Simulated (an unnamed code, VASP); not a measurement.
## Ta: VASP beside the unnamed code

Contents of INCAR:

```
SYSTEM = Ta
  PREC = Accurate
  ENCUT = 500
  EDIFF = 1E-6
  ISMEAR = 0
  SIGMA = 0.1
  LREAL = .FALSE.
  LASPH = .TRUE.
  NELM = 200
  ALGO = Normal
  ISIF = 2
  LWAVE = .FALSE.
  LCHARG = .TRUE.
  MAGMOM = 0 0 0
  LORBIT = 11
  LSORBIT = .TRUE.
  GGA_COMPAT = .FALSE.
  LORBMOM = .TRUE.
  LMAXMIX = 4
  GGA = PE
  LVHAR = .TRUE.
  NBANDS = 22
```

Contents of KPOINTS:

```
Automatic mesh
0
G
  18 18 18
  0 0 0
```

The input POSCAR:

```
Ta
1.0
   -1.6918302225      1.6918302225      1.6918302225
    1.6918302225     -1.6918302225      1.6918302225
    1.6918302225      1.6918302225     -1.6918302225
Ta
1
Direct
    0.0000000000      0.0000000000      0.0000000000
```

Input for the unnamed code:

```yaml
crystal:
  lattice:
    - [-1.6918302225, 1.6918302225, 1.6918302225]
    - [1.6918302225, -1.6918302225, 1.6918302225]
    - [1.6918302225, 1.6918302225, -1.6918302225]
  atoms:
    - { symbol: Ta, position: [0.0, 0.0, 0.0] }
basis:
  ecutwfc: 420
kpoints:
  mp_grid: { grid: [18, 18, 18] }
hamiltonian:
  xc: pbe
  pseudopotentials: { kind: paw_fr }
scf:
  occupations: { method: gaussian, width: 0.1 }
output:
  forces: true
  stress: true
  eigenvalues: true
  write_density: true
  write_potential: true
  elf: true
  volumetric_format: npy
magnetization:
  noncollinear: true
  spin_orbit: true
```

Alike in both runs: task single point; functional PBE; k mesh 18 × 18 × 18; occupations gaussian, width 0.1 eV; non-collinear spin, spin-orbit coupling.

|  | VASP | unnamed code |
| --- | --- | --- |
| version | VASP 6.6.1 | unnamed code |
| potentials or method | VASP PAW PBE potentials, release 64 (Ta_pv) | plane waves, PAW |
| plane-wave cutoff (eV) | 500 | 420 |
| valence electrons in the cell | 11 | 13 |

|  | VASP | unnamed code | unnamed code less VASP |
| --- | --- | --- | --- |
| pressure (GPa) | -10.2 | -10.1 | +0.05 |

With one functional, cell and mesh, what is left measures potentials, basis and numerics. VASP's potentials hold 11 valence electrons a cell and the unnamed code's 13, so a difference there can come from the potentials and not from the codes.

Cost of the runs:

|  | VASP | unnamed code |
| --- | --- | --- |
| wall time | not given | 12 s |
| run on | 1 core | 1 thread |
| processor | virtual AMD Turin | Intel Xeon Platinum 8375C (Ice Lake) |
| launch command | `mpirun -np 1 vasp_ncl > vasp.out` | `dft run input.yaml --threads 1 --pin off --max-ram 3072MiB --backend cpu --events-out ev --progress --plain --runs-dir out` |

Each time is that of a single run on a shared host, so it is rough. A run may also have computed things that aren't shown. The unnamed code was a development build. These times show the scale of the cost.
